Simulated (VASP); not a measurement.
# CaCdF4 (P4/mmm) in VASP: single point with PBE0

Aim: the single point of CaCdF4 with PBE0.

Everything below comes from runs of VASP 6.6.1. Logs are shortened: lines on timing, memory, paths and dates and some standing lists are left out, and cuts for length are marked.

## (1) The cell of the first run

Symmetry: P4/mmm, No. 123, tetragonal system. Conventional cell: a = 3.829 Å, b = 3.829 Å, c = 5.415 Å, α = 90.00°, β = 90.00°, γ = 90.00°. Cd (site symmetry 4/mmm) has 8 F at 2.34 Å within 3.1 Å. F (site symmetry 2mm) has 2 Cd at 2.34 Å and 2 Ca at 2.35 Å and 6 F at 2.70 to 2.72 Å within 3.1 Å. Within 3.1 Å of Ca (site symmetry 4/mmm) lie 8 F at 2.35 Å.

## (2) Single point, PBE0

Input file POSCAR:

```
CaCdF4
1.0
    3.8286744724      0.0000000000      0.0000000000
    0.0000000000      3.8286744724      0.0000000000
    0.0000000000      0.0000000000      5.4148610482
Cd F Ca
1 4 1
Direct
    0.0000000000      0.0000000000      0.0000000000
    0.0000000000      0.5000000000      0.7507684840
    0.0000000000      0.5000000000      0.2492315160
    0.5000000000      0.0000000000      0.2492315160
    0.5000000000      0.0000000000      0.7507684840
    0.5000000000      0.5000000000      0.5000000000
```

Input file INCAR.step1:

```
PREC     = Accurate       # precision mode
ENCUT    = 520            # plane-wave cutoff, eV
EDIFF    = 1E-5           # SCF threshold, eV
ISMEAR   = 0              # smearing method
SIGMA    = 0.01           # smearing width, eV
LREAL    = False          # projectors in reciprocal space
LASPH    = True           # aspherical terms in the spheres
NELM     = 100            # most SCF steps
ALGO     = Normal         # electronic algorithm
ISIF     = 2              # what is computed and relaxed
LWAVE    = True           # write WAVECAR
LCHARG   = False          # write CHGCAR
GGA      = PE             # functional
NBANDS   = 34             # bands
KPAR     = 2
```

Input file INCAR.step2:

```
PREC     = Accurate       # precision mode
ENCUT    = 520            # plane-wave cutoff, eV
EDIFF    = 1E-7           # SCF threshold, eV
ISMEAR   = 0              # smearing method
SIGMA    = 0.01           # smearing width, eV
LREAL    = False          # projectors in reciprocal space
LASPH    = True           # aspherical terms in the spheres
NELM     = 100            # most SCF steps
ALGO     = Normal         # electronic algorithm
ISIF     = 2              # what is computed and relaxed
LWAVE    = False          # write WAVECAR
LCHARG   = False          # write CHGCAR
GGA      = PE             # functional
LHFCALC  = True           # exact exchange
AEXX     = 0.25           # exact-exchange fraction
PRECFOCK = Fast         
ISTART   = 1            
NBANDS   = 34             # bands
KPAR     = 2
```

Input file KPOINTS:

```
Automatic mesh
0
Gamma
  4 4 4
```

Potentials or basis: VASP PAW PBE potentials, release 64 (Cd, F, Ca_sv).

Command:

```sh
> cat potpaw_PBE.64/Cd/POTCAR potpaw_PBE.64/F/POTCAR potpaw_PBE.64/Ca_sv/POTCAR > POTCAR
> cp INCAR.step1 INCAR
> mpirun -np 2 vasp_std > vasp.out
> cp INCAR.step2 INCAR
> mpirun -np 2 vasp_std > vasp.out
```

OUTCAR:

```text
PREC = Accurate
   ENCUT = 520
   EDIFF = 1E-7
   ISMEAR = 0
   LREAL = False
   LASPH = True
   NELM = 100
   ISIF = 2
   GGA = PE
   LHFCALC = True
   AEXX = 0.25
   PRECFOCK = Fast
   ISTART = 1

 ion  position               nearest neighbor table
   1  0.000  0.000  0.000-   2 2.34   3 2.34   4 2.34   5 2.34   2 2.34   3 2.34   4 2.34   5 2.34

   2  0.000  0.500  0.751-   1 2.34   1 2.34   6 2.35   6 2.35
   3  0.000  0.500  0.249-   1 2.34   1 2.34   6 2.35   6 2.35
   4  0.500  0.000  0.249-   1 2.34   1 2.34   6 2.35   6 2.35
   5  0.500  0.000  0.751-   1 2.34   1 2.34   6 2.35   6 2.35
   6  0.500  0.500  0.500-   2 2.35   3 2.35   4 2.35   5 2.35   4 2.35   5 2.35   2 2.35   3 2.35

  LATTYP: Found a simple tetragonal cell.
 ALAT       =     3.8286744724
 C/A-ratio  =     1.4142913134

  Lattice vectors:

 A1 = (   3.8286744724,   0.0000000000,   0.0000000000)
 A2 = (   0.0000000000,   3.8286744724,   0.0000000000)
 A3 = (   0.0000000000,   0.0000000000,   5.4148610482)

Analysis of symmetry for initial positions (statically):
=====================================================================
 Subroutine PRICEL returns:
 Original cell was already a primitive cell.

 Routine SETGRP: Setting up the symmetry group for a
 simple tetragonal supercell.

 Subroutine GETGRP returns: Found 16 space group operations
 (whereof 16 operations were pure point group operations)
 out of a pool of 16 trial point group operations.

The static configuration has the point symmetry D_4h.

Analysis of symmetry for dynamics (positions and initial velocities):
=====================================================================
 Subroutine PRICEL returns:
 Original cell was already a primitive cell.

 Routine SETGRP: Setting up the symmetry group for a
 simple tetragonal supercell.

 Subroutine GETGRP returns: Found 16 space group operations
 (whereof 16 operations were pure point group operations)
 out of a pool of 16 trial point group operations.

The dynamic configuration has the point symmetry D_4h.

 Subroutine INISYM returns: Found 16 space group operations
 (whereof 16 operations are pure point group operations),
 and found     1 'primitive' translations

----------------------------------------------------------------------------------------

                                     Primitive cell

[... 100 lines left out ...]
   TEBEG  =    0.0;   TEEND  =   0.0 temperature during run
   PSTRESS=    0.0 pullay stress
   NELECT =      50.0000    total number of electrons
   NUPDOWN=      -1.0000    fix difference up-down
   EMIN   =  10.00;   EMAX   =-10.00  energy-range for DOS
   EFERMI =   0.00;   METHOD = LEGACY
   ISMEAR =     0;   SIGMA  =   0.01  broadening in eV -4-tet -1-fermi 0-gaus
   EFERMI_NEDOS =   21; number of points for ismear=-14 and -15
   IALGO  =     38    algorithm
   IMIX   =      1    mixing-type and parameters
     AMIX     =   0.40;   BMIX     =  1.00
     AMIX_MAG =   1.60;   BMIX_MAG =  1.00
  volume/ion in A,a.u.               =      13.23        89.27
  Fermi-wavevector in a.u.,A,eV,Ry     =   1.403363  2.651972 26.795700  1.969428
  Thomas-Fermi vector in A             =   2.526033
   LORBIT       =      0    0 simple, 1 ext, 2 COOP (PROOUT), +10 PAW based schemes
   GGA     = PE    functional components
   LHFCALC =     T    Hartree Fock is set to
   PRECFOCK=fast      Normal, Fast or Accurate (Low or Medium for compatibility)
   ENCUT4O =  -1.0   cutoff for four orbital integrals eV
   NKREDX  =     1    reduce k-point grid by
   NKREDY  =     1    reduce k-point grid by
   NKREDZ  =     1    reduce k-point grid by
   AEXX    =    0.2500 exact exchange contribution
   HFSCREEN=    0.0000 screening length (either q_TF or 0.3 A-1)
   HFSCREENC=   0.0000 screening length for correlation (either q_TF or 0.3 A-1)
   ENCUTFOCK=  -1.0 apply spherical cutoff to Coloumb kernel
   IVDW    =     0    specifies the selected vdW correction
   LEPSILON=     F    determine dielectric tensor
   LRPA    =     F    only Hartree local field effects (RPA)
 non-spin polarized calculation
 Gauss-broadening in eV      SIGMA  =   0.01
  energy-cutoff  :      520.00
  volume of cell :       79.38
 maximum number of plane-waves:      2180
  NGX = 16; NGY = 16; NGZ = 24

 number of electron      49.9999974 magnetization

 Free energy of the ion-electron system (eV)
  ---------------------------------------------------
  ext. energy  EPLUGINS =         0.00000000
  ---------------------------------------------------
  free energy    TOTEN  =       -36.40937861 eV

  energy without entropy =      -36.40937861  energy(sigma->0) =      -36.40937861

 E-fermi :  -2.6832     XC(G=0):  -7.8388

 val. band max:       -2.8427765638   @ k =   0.5000   0.5000   0.5000
 cond. band min:       4.2682942331   @ k =   0.0000   0.0000   0.0000
 fundamental gap:      7.1110707969
 Fermi energy:        -2.6832411017

 k-point     1 :       0.0000    0.0000    0.0000
  band No.  band energies     occupation
      1     -41.2378      2.00000
      2     -25.1147      2.00000
      3     -25.0208      2.00000
      4     -24.4909      2.00000
      5     -24.1370      2.00000
      6     -20.7963      2.00000
[... 655 lines left out ...]
     33      12.9245      0.00000
     34      12.9245      0.00000

------------------------ aborting loop because EDIFF is reached ----------------------------------------

  FORCE on cell =-STRESS in cart. coord.  units (eV):
  Direction    XX          YY          ZZ          XY          YZ          ZX
  --------------------------------------------------------------------------------------
  -------------------------------------------------------------------------------------
  Total        0.9920059      0.9920059      0.9863191      0.0000000      0.0000000     -0.0000000
  in kB       20.0235296     20.0235296     19.9087422      0.0000000      0.0000000     -0.0000000
  external PRESSURE =      19.9852671 kB  Pullay stress =       0.0000000 kB

 VOLUME and BASIS-vectors are now :
 -----------------------------------------------------------------------------
  energy-cutoff  :      520.00
  volume of cell :       79.38
      direct lattice vectors                 reciprocal lattice vectors
     3.828674472  0.000000000  0.000000000     0.261187000  0.000000000  0.000000000
     0.000000000  3.828674472  0.000000000     0.000000000  0.261187000  0.000000000
     0.000000000  0.000000000  5.414861048     0.000000000  0.000000000  0.184676946

 POSITION                                       TOTAL-FORCE (eV/Angst)
 -----------------------------------------------------------------------------------
      0.00000      0.00000      0.00000         0.000000      0.000000      0.000000
      0.00000      1.91434      4.06531         0.000000      0.000000     -0.024351
      0.00000      1.91434      1.34955         0.000000     -0.000000      0.024351
      1.91434      0.00000      1.34955         0.000000     -0.000000      0.024351
      1.91434      0.00000      4.06531        -0.000000      0.000000     -0.024351
      1.91434      1.91434      2.70743         0.000000      0.000000      0.000000
 -----------------------------------------------------------------------------------
    total drift:                               -0.000000     -0.000000      0.000000

  FREE ENERGIE OF THE ION-ELECTRON SYSTEM (eV)
  ---------------------------------------------------
  free  energy   TOTEN  =       -36.4093786146 eV

  energy  without entropy=      -36.4093786146  energy(sigma->0) =      -36.40937861
```

OUTCAR.step1:

```text
PREC = Accurate
   ENCUT = 520
   EDIFF = 1E-5
   ISMEAR = 0
   LREAL = False
[... 895 lines left out ...]
      0.00000      1.91434      1.34955         0.000000     -0.000000      0.105871
      1.91434      0.00000      1.34955         0.000000     -0.000000      0.105871
      1.91434      0.00000      4.06531        -0.000000      0.000000     -0.105871
      1.91434      1.91434      2.70743         0.000000     -0.000000      0.000000
 -----------------------------------------------------------------------------------
    total drift:                                0.000000      0.000000      0.000000

  FREE ENERGIE OF THE ION-ELECTRON SYSTEM (eV)
  ---------------------------------------------------
  free  energy   TOTEN  =       -28.1690626814 eV

  energy  without entropy=      -28.1690626814  energy(sigma->0) =      -28.16906268
```

OSZICAR.step1:

```text
N       E                     dE             d eps       ncg     rms          rms(c)
DAV:   1     0.482748009346E+03    0.48275E+03   -0.28439E+04  1232   0.151E+03
DAV:   2     0.335173743022E+01   -0.47940E+03   -0.46033E+03  1340   0.416E+02
DAV:   3    -0.300815663168E+02   -0.33433E+02   -0.33219E+02  1390   0.118E+02
DAV:   4    -0.317274352510E+02   -0.16459E+01   -0.16422E+01  2114   0.151E+01
DAV:   5    -0.317381026299E+02   -0.10667E-01   -0.10665E-01  1376   0.127E+00    0.125E+01
DAV:   6    -0.282811127755E+02    0.34570E+01   -0.11340E+01  1382   0.316E+01    0.738E+00
DAV:   7    -0.282051220450E+02    0.75991E-01   -0.10806E+00  1344   0.818E+00    0.542E+00
DAV:   8    -0.281734605612E+02    0.31661E-01   -0.32482E-01  1524   0.494E+00    0.925E-01
DAV:   9    -0.281663354232E+02    0.71251E-02   -0.60749E-02  1388   0.189E+00    0.308E-01
DAV:  10    -0.281677863758E+02   -0.14510E-02   -0.33887E-03  1388   0.485E-01    0.193E-01
DAV:  11    -0.281690072373E+02   -0.12209E-02   -0.13208E-03  1352   0.272E-01    0.852E-02
DAV:  12    -0.281690240736E+02   -0.16836E-04   -0.24910E-04  1438   0.102E-01    0.256E-02
DAV:  13    -0.281690580650E+02   -0.33991E-04   -0.57245E-05  1170   0.717E-02    0.153E-02
DAV:  14    -0.281690626814E+02   -0.46164E-05   -0.76419E-06   996   0.219E-02
   1 F= -.28169063E+02 E0= -.28169063E+02  d E =-.331365-121
```

Run time: 23 min. Hardware: 2 MPI ranks of Intel Xeon Platinum 8488C (Sapphire Rapids), shared host; peak memory 0.23 GiB.

What came out:

```
Free energy            : -36.4094 eV
Pressure               : 2.0 GPa
Largest force          : 0.024 eV/Å
Band gap on the k mesh : 7.11 eV (least direct gap 7.33 eV)
```

Forces on the atoms (eV/Å):
```
Cd   0.000  0.000  0.000
F    0.000  0.000 -0.024
F    0.000  0.000  0.024
F    0.000  0.000  0.024
F    0.000  0.000 -0.024
Ca   0.000  0.000  0.000
```

Levels at points of the mesh, in eV from the valence-band top:
```
           k point  band 22  band 23  band 24  band 25  band 26  band 27  band 28  band 29
(0.00, 0.00, 0.00)    -0.87    -0.52    -0.22    -0.22     7.11    11.36    12.76    13.35
(0.50, 0.00, 0.00)    -1.33    -0.83    -0.45    -0.36     9.79    11.13    12.46    12.55
(0.50, 0.50, 0.00)    -0.51    -0.49    -0.49    -0.09    10.35    11.81    12.26    13.38
(0.00, 0.00, 0.50)    -0.95    -0.59    -0.34    -0.34     8.36    10.39    12.14    12.75
(0.50, 0.00, 0.50)    -1.51    -1.43    -0.89    -0.68    10.08    12.31    12.50    12.51
(0.50, 0.50, 0.50)    -0.82    -0.63    -0.60     0.00    11.16    11.20    12.64    12.64
```

Caveat: the PAW data sets were made with another functional, which shifts forces and pressure a little. A k mesh can miss the band edges.
